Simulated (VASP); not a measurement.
A run of VASP 6.6.1 is set up as follows.

INCAR

```
SYSTEM = Mo6Se13
PREC = Accurate
ENCUT = 520
EDIFF = 1E-6
ISMEAR = 0
SIGMA = 0.01
LREAL = Auto
LASPH = .True.
NELM = 150
ALGO = Normal
ISIF = 2
LWAVE = .False.
LCHARG = .True.
ISPIN = 2
MAGMOM = 0 0 0 0 0 0 0 0 0 0 0 0 0 0 0 0 0.167 0 0.167 0.167 0 0 0 0 0 0 0 0 0 0.167 0 0.167 0.167 0 0 0 0 0
LORBIT = 11
LMAXMIX = 4
GGA = PE
LELF = .True.
LVHAR = .True.
NBANDS = 191
NELECT = 327.0
LUSENCCL = .False.
```

KPOINTS

```
Automatic mesh
0
Gamma
  2 2 2
  0.5 0.5 0.5
```

Contents of POSCAR:

```
Mo6Se13
1.0
   -4.9814417626      4.7933945709     -7.4957540085
    6.6419223501      1.9173578284     -7.4957540085
   -1.6604805875     -6.7107523993     -7.4957540085
Mo Se
12 26
Direct
    0.8729623908      0.9522755238      0.1745876281
    0.4138139854      0.5592030127      0.0268085447
    0.1750972483      0.8784091991      0.9459138610
    0.7174373648      0.4862941820      0.7962247148
    0.0207414743      0.4114239293      0.5676601392
    0.6423785609      0.2558989032      0.1016787974
    0.9478326435      0.1808400994      0.8712835186
    0.4837850725      0.7946823066      0.7209392413
    0.2562207682      0.1055546259      0.6376312264
    0.7920677071      0.7135587867      0.4937938145
    0.3399476607      0.3305292456      0.3289434021
    0.5670930874      0.0222466110      0.4100669220
    0.3616244549      0.9000859933      0.5154706087
    0.1307828236      0.2137939472      0.4347455961
    0.6753324087      0.8193609807      0.2846289775
    0.4422232197      0.1266782644      0.2071369443
    0.9769492318      0.7494239651      0.0518349636
    0.2808994422      0.6692443621      0.8291785626
    0.8979888097      0.5154107702      0.3648085805
    0.2109624267      0.4364503482      0.1307953856
    0.7462201202      0.0545828857      0.9750840066
    0.5161213473      0.3596993912      0.9000662740
    0.0532907905      0.9806847581      0.7420628798
    0.5882167260      0.5917523289      0.5960693735
    0.8212378528      0.2846816586      0.6699675011
    0.5097250985      0.0481866369      0.6635712523
    0.2777415190      0.3604741144      0.5815719924
    0.8220125760      0.9661873770      0.4315876729
    0.5911184973      0.2756832583      0.3562927260
    0.1248080972      0.8970394916      0.1993158519
    0.4277258386      0.8162030575      0.9758587298
    0.0454696981      0.6632696356      0.5124241070
    0.3585779532      0.5839312365      0.2786542510
    0.8956406793      0.2039892039      0.1244801710
    0.6655276654      0.5090955556      0.0494868332
    0.2024465722      0.1295800358      0.8910678737
    0.7372217199      0.7409081106      0.7449646512
    0.9706340172      0.4341022178      0.8193738193
```

Potentials or basis: VASP PAW PBE potentials, release 64 (Mo_sv, Se).

Run with:

```console
$ cat potpaw_PBE.64/Mo_sv/POTCAR potpaw_PBE.64/Se/POTCAR > POTCAR
$ mpirun -np 1 vasp_std > vasp.out
```

Task: What does it give for the largest force?

Result: 0.281 eV/Å.

Task: Predict the site moments.

Result: Mo +0.11, +0.10, +0.01 (each value once); Se +0.00, +0.02 (each value once) μB.

Forces on the atoms (eV/Å):
```
Mo  -0.132  0.073 -0.013
Mo   0.002 -0.151 -0.013
Mo   0.011 -0.149  0.006
Mo  -0.016 -0.025  0.004
Mo   0.129  0.078 -0.013
Mo  -0.014  0.026  0.004
Mo   0.030 -0.001  0.004
Mo   0.008 -0.031 -0.002
Mo   0.023  0.022 -0.002
Mo  -0.135  0.066  0.006
Mo   0.124  0.084  0.006
Mo  -0.031  0.009 -0.002
Se   0.000  0.000  0.019
Se   0.009 -0.002  0.052
Se  -0.003  0.009  0.052
Se  -0.022 -0.003  0.013
Se   0.177  0.118 -0.183
Se  -0.006 -0.007  0.052
Se   0.014 -0.213 -0.183
Se  -0.191  0.095 -0.183
Se   0.023 -0.009  0.005
Se  -0.004  0.024  0.005
Se   0.009  0.021  0.013
Se   0.014 -0.018  0.013
Se  -0.019 -0.015  0.005
Se   0.000  0.000 -0.019
Se   0.007 -0.005 -0.052
Se   0.001  0.009 -0.052
Se  -0.030 -0.006 -0.016
Se   0.175  0.102  0.185
Se  -0.008 -0.004 -0.052
Se   0.001 -0.202  0.185
Se  -0.175  0.101  0.185
Se   0.023 -0.008  0.002
Se  -0.004  0.024  0.002
Se   0.009  0.029 -0.016
Se   0.020 -0.022 -0.016
Se  -0.019 -0.016  0.002
```

Caveat: the cell carries a net charge on a neutralising background, which shifts energy and pressure; the cell differs from its parent crystal (atoms taken out, then relaxed in part).

Run time: the PBE single point behind this (38 atoms in its input) took 6.5 min on one NVIDIA H100 GPU, with one MPI rank of AMD EPYC 7R13 (Zen 3). The host and GPU were shared with other jobs, which can slow a run.
